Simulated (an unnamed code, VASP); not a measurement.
**Sr: VASP beside the unnamed code**

File INCAR:

```
SYSTEM = Sr
PREC = Accurate
ENCUT = 600
EDIFF = 1E-6
ISMEAR = -1
SIGMA = 0.05
LREAL = .FALSE.
LASPH = .TRUE.
NELM = 100
ALGO = Normal
ISIF = 3
LWAVE = .FALSE.
LCHARG = .FALSE.
IBRION = 2
NSW = 100
EDIFFG = -0.002
```

File KPOINTS:

```
regular mesh
0
G
  10 10 10
  0 0 0
```

The input POSCAR:

```
Sr
1.0
   -2.4350000000      2.4350000000      2.4350000000
    2.4350000000     -2.4350000000      2.4350000000
    2.4350000000      2.4350000000     -2.4350000000
Sr
1
Direct
    0.0000000000      0.0000000000      0.0000000000
```

Input for the unnamed code:

```yaml
crystal:
  lattice:
    - [-2.435, 2.435, 2.435]
    - [2.435, -2.435, 2.435]
    - [2.435, 2.435, -2.435]
  atoms:
    - { symbol: Sr, position: [0.0, 0.0, 0.0] }
kpoints:
  mp_grid: { grid: [10, 10, 10] }
scf:
  occupations: { method: fermi_dirac, width: 0.05 }
hamiltonian:
  xc: lda
  pseudopotentials: { kind: paw }
relax:
  f_tol: 0.002
  max_steps: 80
  cell: {}
output:
  forces: true
  stress: true
```

Alike in both runs: task relaxation of cell and atoms; functional LDA; k mesh 10 × 10 × 10; occupations fermi-dirac, width 0.05 eV; no spin polarisation.

|  | VASP | unnamed code |
| --- | --- | --- |
| version | VASP 6.6.1 | unnamed code |
| potentials or method | VASP PAW LDA potentials, release 64 (Sr_sv) | PAW with the unnamed code's default frozen-core files, scalar-relativistic |
| plane-wave cutoff (eV) | 600 | 420 |
| valence electrons in the cell | 10 | 10 |

|  | VASP | unnamed code | unnamed code less VASP |
| --- | --- | --- | --- |
| relaxed volume (Å³/atom) | 47.86 | 47.95 | +0.093 |
| relaxed length of the cell vector where the two differ most in proportion (Å) | 3.961 | 3.964 | +0.0026 |

LDA's correlation is that of Perdew and Zunger in VASP and of Perdew and Wang (1992) in the unnamed code.

Noted on VASP's run: the volume moved by over 15 %.

How long it took:

- unnamed code: 5.7 s of wall time on 1 thread of an Arm Neoverse V1, started by `dft run input.yaml --threads 1 --pin off --max-ram 3072MiB --backend cpu --events-out ev --progress --plain --runs-dir out`.

Each time is that of a single run on a shared host, so it is rough. The unnamed code's time covers its whole relaxation, of 5 steps. The unnamed code was a development build. These times show the scale of the cost.
